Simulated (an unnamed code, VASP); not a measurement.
# Two plane-wave programs on Co

File POSCAR:

```
Co
1.0
    2.3684210924      0.0000000000      0.0000000000
   -1.1842105462      2.0511128329      0.0000000000
    0.0000000000      0.0000000000      3.8591192471
Co
2
Direct
    0.3333333333      0.6666666667      0.2500000000
    0.6666666667      0.3333333333      0.7500000000
```

INCAR.step1

```
PREC = Accurate ; ENCUT = 520
ISMEAR = -1 ; SIGMA = 0.05
LREAL = False ; LASPH = True
NELM = 150 ; ISPIN = 2
MAGMOM = 1.891 1.891 ; LMAXMIX = 4
NBANDS = 20 ; GGA = PE
ALGO = Normal ; EDIFF = 1E-4
LWAVE = True ; LCHARG = False
```

INCAR.step2

```
PREC = Accurate ; ENCUT = 520
EDIFF = 1E-6 ; ISMEAR = -1
SIGMA = 0.05 ; LREAL = False
LASPH = True ; NELM = 150
ALGO = Normal ; ISIF = 2
LWAVE = False ; LCHARG = False
ISPIN = 2 ; MAGMOM = 1.891 1.891
LORBIT = 11 ; LMAXMIX = 4
METAGGA = R2SCAN ; LMIXTAU = True
NBANDS = 20 ; ISTART = 1
```

Contents of KPOINTS:

```
Automatic mesh
0
Gamma
  24 24 13
```

Input for the unnamed code:

```yaml
crystal:
  lattice:
    - [2.3684210924, 0.0, 0.0]
    - [-1.1842105462, 2.0511128329, 0.0]
    - [0.0, 0.0, 3.8591192471]
  atoms:
    - { symbol: Co, position: [0.3333333333, 0.6666666667, 0.25], spin: 1.891 }
    - { symbol: Co, position: [0.6666666667, 0.3333333333, 0.75], spin: 1.891 }
hamiltonian:
  xc: r2scan
  pseudopotentials:
    kind: paw
    paw:
      Co: "pseudopotentials/Co.paw"
basis:
  ecutwfc: 500
  fft_grid_basis: typed
kpoints:
  mp_grid: { grid: [24, 24, 13], shift: [0, 0, 0] }
magnetization:
  spin_polarized: true
scf:
  occupations: { method: fermi_dirac, width: 0.05 }
output:
  stress: true
```

Alike in both runs: task single point; functional r2SCAN; k mesh 24 × 24 × 13; occupations fermi-dirac, width 0.05 eV; collinear spin.

|  | VASP | unnamed code |
| --- | --- | --- |
| version | VASP 6.6.1 | unnamed code |
| potentials or method | VASP PAW PBE potentials, release 64 (Co) | plane waves (500 eV) with PAW, scalar-relativistic |
| plane-wave cutoff (eV) | 520 | 500 |
| valence electrons in the cell | 18 | 34 |

```csv
,VASP,unnamed code,unnamed code less VASP
net moment per atom (μB),1.65,1.65,+0.004
size of the moment on the site where the two differ most (μB),1.67,1.77,+0.098
```

VASP's potentials were made for PBE, not for r2SCAN. Site moments also hang on the region over which each program counts them. VASP's potentials hold 18 valence electrons a cell and the unnamed code's 34, so a difference there can come from the potentials and not from the codes. The unnamed code's warnings: stability check not made.
